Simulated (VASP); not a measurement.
# BaH2 (P1) in VASP: further runs, part 2 of 2

VASP 6.6.1.

### Step 4. Single point, PBEsol

Contents of INCAR:

```
SYSTEM = BaH2
PREC = Accurate ; ENCUT = 520
EDIFF = 1E-6 ; ISMEAR = -1
SIGMA = 0.1034 ; LREAL = Auto
LASPH = .True. ; NELM = 60
ALGO = Normal ; ISIF = 2
LWAVE = .False. ; LCHARG = .False.
GGA = PS ; NBANDS = 51
```

Contents of KPOINTS:

```
Automatic mesh
0
Gamma
  2 2 2
  0.5 0.5 0.5
```

Contents of POSCAR:

```
BaH2
1.0
   -2.2603713210      3.9150779718     -6.1349766304
    4.5207426419      0.0000000000     -6.1349766304
   -2.2603713209     -3.9150779718     -6.1349766304
Ba H
6 12
Direct
    0.4046305004      0.7344907242      0.1160390578
    0.1180991721      0.4345358835      0.6992753367
    0.7626371580      0.1006528533      0.4153536531
    0.8987678683      0.6020484221      0.2390752597
    0.5717132121      0.2096671002      0.9284195178
    0.2447439186      0.9166530365      0.6001838383
    0.7771596101      0.4742779008      0.0927883104
    0.4140680406      0.1224852439      0.7220989428
    0.0539856053      0.8023599374      0.4522315691
    0.6086058993      0.9420045926      0.3128455062
    0.2668846256      0.5568061929      0.9195635808
    0.8798678558      0.2546384176      0.5824776101
    0.5120082378      0.5367945312      0.4745880380
    0.1463488325      0.2033242469      0.1947524662
    0.8179347004      0.8687459738      0.8227399687
    0.5832513941      0.6928914705      0.7279637100
    0.3439472932      0.3584162217      0.3728966528
    0.0152966860     -0.0468218778      0.0503192324
```

Potentials or basis: VASP PAW PBE potentials, release 64 (Ba_sv, H).

Command:

```console
cat potpaw_PBE.64/Ba_sv/POTCAR potpaw_PBE.64/H/POTCAR > POTCAR
mpirun -np 1 vasp_std > vasp.out
```

OUTCAR:

```text
SYSTEM = BaH2
   PREC = Accurate
   ENCUT = 520
   EDIFF = 1E-6
   ISMEAR = -1
   LREAL = Auto
   LASPH = .True.
   NELM = 60
   ISIF = 2
   GGA = PS

 ion  position               nearest neighbor table
   1  0.405  0.734  0.116-   7 2.56  17 2.71  16 2.72   9 2.73  13 2.73  18 2.79   5 3.81   4 3.86
                             2 3.96   6 4.00   4 4.02   6 4.08   5 4.31   3 4.36   3 4.42
   2  0.118  0.435  0.699-   8 2.38  17 2.42   9 2.50   6 3.88   5 3.90   6 3.95   1 3.96   4 4.00
                             4 4.22   3 4.32   3 4.47   5 4.51
   3  0.763  0.101  0.415-   9 2.32  10 2.56   8 2.58  12 2.70   7 2.76   5 3.83   4 3.88   6 3.95
                             4 4.14   5 4.20   6 4.20   2 4.32   1 4.36   1 4.42   2 4.47
   4  0.899  0.602  0.239-   7 2.43  10 2.59  12 2.71  11 2.71  18 2.72  13 2.78  14 2.80   1 3.86
                             3 3.88   2 4.00   1 4.02   3 4.14   5 4.19   2 4.22   6 4.39   6 4.49
   5  0.572  0.210  0.928-  11 2.56  12 2.58  15 2.62  10 2.72   8 2.81   1 3.81   3 3.83   2 3.90
                             4 4.19   3 4.20   1 4.31   6 4.45   6 4.46   2 4.51   4 4.65   6 4.69
   6  0.245  0.917  0.600-  10 2.63  11 2.67  16 2.68  12 2.77   9 2.80   2 3.88   3 3.95   2 3.95
                             1 4.00   1 4.08   3 4.20   4 4.39   5 4.45   5 4.46   4 4.49   5 4.69
   7  0.777  0.474  0.093-   4 2.43   1 2.56   3 2.76
   8  0.414  0.122  0.722-   2 2.38   3 2.58   5 2.81
   9  0.054  0.802  0.452-   3 2.32   2 2.50   1 2.73   6 2.80
  10  0.609  0.942  0.313-   3 2.56   4 2.59   6 2.63   5 2.72
  11  0.267  0.557  0.920-   5 2.56   6 2.67   4 2.71
  12  0.880  0.255  0.582-   5 2.58   3 2.70   4 2.71   6 2.77
  13  0.512  0.537  0.475-   1 2.73   4 2.78
  14  0.146  0.203  0.195-   4 2.80
  15  0.818  0.869  0.823-   5 2.62
  16  0.583  0.693  0.728-   6 2.68   1 2.72
  17  0.344  0.358  0.373-   2 2.42   1 2.71
  18  0.015  0.953  0.050-   4 2.72   1 2.79

  LATTYP: Found a trigonal (rhomboedric) cell.
 ALAT       =     7.6206989371
 COS(alpha) =     0.4721370047

  Lattice vectors:

 A1 = (  -2.2603713210,   3.9150779718,  -6.1349766304)
 A2 = (   4.5207426419,   0.0000000000,  -6.1349766304)
 A3 = (  -2.2603713209,  -3.9150779718,  -6.1349766304)

Analysis of symmetry for initial positions (statically):
[... 166 lines left out ...]
   LRPA    =     F    only Hartree local field effects (RPA)
 non-spin polarized calculation
  energy-cutoff  :      520.00
  volume of cell :      325.75
 maximum number of plane-waves:      8819
 NGX is ok and might be reduce to    60
   NGX = 29   NGY = 29   NGZ = 29

 number of electron      72.0000000 magnetization

 Free energy of the ion-electron system (eV)
  ---------------------------------------------------
  ext. energy  EPLUGINS =         0.00000000
  ---------------------------------------------------
  free energy    TOTEN  =       -59.64489496 eV

  energy without entropy =      -59.64444677  energy(sigma->0) =      -59.64467086

 E-fermi :   1.5796     XC(G=0):  -8.6333

 val. band max:        0.7909061471   @ k =   0.2500   0.2500   0.2500
 cond. band min:       2.3792399532   @ k =   0.2500   0.2500   0.2500
 fundamental gap:      1.5883338060
 Fermi energy:         1.5796412501

 k-point     1 :       0.2500    0.2500    0.2500
  band No.  band energies     occupation
      1     -26.3923      2.00000
      2     -26.3314      2.00000
      3     -26.2773      2.00000
      4     -26.1163      2.00000
      5     -25.9949      2.00000
      6     -25.7272      2.00000
[... 193 lines left out ...]
     47       4.7167      0.00000
     48       5.1683      0.00000
 [bands above 48 left out]

------------------------ aborting loop because EDIFF is reached ----------------------------------------

  FORCE on cell =-STRESS in cart. coord.  units (eV):
  Direction    XX          YY          ZZ          XY          YZ          ZX
  --------------------------------------------------------------------------------------
  -------------------------------------------------------------------------------------
  Total       -1.5158750     -4.1868965      0.1133752     -0.7547892      0.0915540     -0.6277772
  in kB       -7.4557200    -20.5929443      0.5576275     -3.7123752      0.4503014     -3.0876761
  external PRESSURE =      -9.1636789 kB  Pullay stress =       0.0000000 kB

 VOLUME and BASIS-vectors are now :
 -----------------------------------------------------------------------------
  energy-cutoff  :      520.00
  volume of cell :      325.75
      direct lattice vectors                 reciprocal lattice vectors
    -2.260371321  3.915077972 -6.134976630    -0.073734198  0.127711377 -0.054333269
     4.520742642  0.000000000 -6.134976630     0.147468396  0.000000000 -0.054333269
    -2.260371321 -3.915077972 -6.134976630    -0.073734198 -0.127711377 -0.054333269

 POSITION                                       TOTAL-FORCE (eV/Angst)
 -----------------------------------------------------------------------------------
      2.14354      1.12986     -7.70038         0.410797      0.539291      0.377606
      0.11685     -2.27535     -7.68044         0.164016     -1.694358     -0.469299
     -2.20767      1.35964     -7.84445         0.607597     -0.082593      0.072418
      0.14976      2.58275    -10.67419        -0.415157      0.149440     -0.272572
     -2.44301     -1.39653    -10.48958         0.527262     -0.091963     -0.813439
      2.23410     -1.39157    -10.80726        -0.098930     -0.023780     -0.329678
[... 10 lines left out ...]
     -0.00003     -0.11334     -6.59670         0.231259      0.406373      0.531200
      4.16076     -0.13712     -6.25028         0.222795      0.131011      0.122374
 -----------------------------------------------------------------------------------
    total drift:                               -0.000844      0.000693     -0.001948

  FREE ENERGIE OF THE ION-ELECTRON SYSTEM (eV)
  ---------------------------------------------------
  free  energy   TOTEN  =       -59.6448949578 eV

  energy  without entropy=      -59.6444467684  energy(sigma->0) =      -59.64467086
```

stdout:

```text
POSCAR found type information on POSCAR BaH
 POSCAR found :  2 types and      18 ions
 scaLAPACK will be used
 -----------------------------------------------------------------------------
|                                                                             |
|                                                                             |
|     You enforced a specific xc type in the INCAR file but a different       |
|     I HOPE YOU KNOW WHAT YOU ARE DOING!                                     |
|                                                                             |
 -----------------------------------------------------------------------------

 LDA part: xc-table for (Slater+PW92), standard interpolation
 POSCAR, INCAR and KPOINTS ok, starting setup
 FFT: planning ... GRIDC
 FFT: planning ... GRID_SOFT
 FFT: planning ... GRID
 WAVECAR not read
 entering main loop
```

Run time: 4.6 min. Hardware: 1 thread of Intel Xeon 8259CL, shared host; peak memory 0.48 GiB.

Results:

| Quantity | Value |
| --- | --- |
| Free energy | -59.6449 eV |
| Pressure | -0.9 GPa |
| Largest force | 1.766 eV/Å |
| Band gap on the k mesh | 1.59 eV |

Forces in eV/Å, atoms in the order of the input:
```
Ba   0.411  0.539  0.378
Ba   0.164 -1.694 -0.469
Ba   0.608 -0.083  0.072
Ba  -0.415  0.149 -0.273
Ba   0.527 -0.092 -0.813
Ba  -0.099 -0.024 -0.330
H   -0.214  0.055  0.478
H   -0.601 -0.160 -0.205
H   -0.702  0.650 -0.048
H    0.293  0.091  0.534
H    0.303 -0.207  0.208
H   -0.064  0.154 -0.446
H    0.156 -0.257  0.153
H   -0.387  0.255  0.177
H   -0.189 -0.128 -0.017
H   -0.244  0.214 -0.052
H    0.231  0.406  0.531
H    0.223  0.131  0.122
```

Stress tensor (GPa, compression positive):
```
-0.75 -0.37 -0.31
-0.37 -2.06  0.05
-0.31  0.05  0.06
```

Caveat: the atoms stand as in a frame of molecular dynamics; the PAW data sets were made with another functional, which shifts forces and pressure a little; spin-orbit coupling is left out, which moves the levels of the heavy elements; a shifted mesh leaves out Γ, where band edges can lie. A k mesh can miss the band edges.

### Step 5. Summary

| cell | gap on the mesh (eV) | pressure (GPa) | largest force (eV/Å) |
| --- | --- | --- | --- |
| as given, atomic positions A | 1.70 | -0.9 | 0.84 |
| as given, atomic positions B | 1.50 | -1.4 | 1.26 |
| as given, atomic positions C | 1.59 | -0.9 | 1.77 |

Alike in all rows: task single point; level PBEsol; potentials or basis VASP PAW PBE potentials, release 64 (Ba_sv, H); no spin polarisation; k mesh 2 × 2 × 2, shifted; cutoff (eV) 520; smearing fermi-dirac 0.1034 eV.

Caveats: the atoms stand as in a frame of molecular dynamics; the PAW data sets were made with another functional, which shifts forces and pressure a little; spin-orbit coupling is left out, which moves the levels of the heavy elements; a shifted mesh leaves out Γ, where band edges can lie.

Total energies depend on the potentials used, so only differences within one code and one set of settings carry meaning.
